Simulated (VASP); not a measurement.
A run of VASP 6.6.1 is set up as follows.

INCAR

```
ALGO = Normal
EDIFF = 1E-6
ENCUT = 500
GGA = PE
GGA_COMPAT = False
ISIF = 2
ISMEAR = 0
LASPH = True
LCHARG = False
LREAL = False
LWAVE = False
NBANDS = 16
NELM = 120
PREC = Accurate
SIGMA = 0.01
```

File KPOINTS:

```
k-points
0
Gamma
  4 4 4
```

POSCAR

```
CdTe
1.0
    0.0188925545      3.2824478948      3.2824478948
    3.2824478948      0.0188925545      3.2824478948
    3.2824478948      3.2824478948      0.0188925545
Cd Te
1 1
Direct
    0.0005719594      0.0005719594      0.0005719594
    0.2494280406      0.2494280406      0.2494280406
```

Potentials or basis: VASP PAW PBE potentials, release 64 (Cd, Te).

The run is started by

```bash
$ cat potpaw_PBE.64/Cd/POTCAR potpaw_PBE.64/Te/POTCAR > POTCAR
$ mpirun -np 1 vasp_std > vasp.out
```

(1) Predict the pressure.

(2) What does it give for the band gap on the k mesh?

Answers

(1) 1.6 GPa.

(2) 0.65 eV, direct.

Caveat: the cell differs from its parent crystal (epitaxial 111 strain -0.5%); spin-orbit coupling is left out, which moves the levels of the heavy elements.

Timing: the PBE single point behind this (2 atoms in its input) took 37 s on one MPI rank of Intel Xeon Platinum 8488C (Sapphire Rapids). The host was shared, so the time is rough.
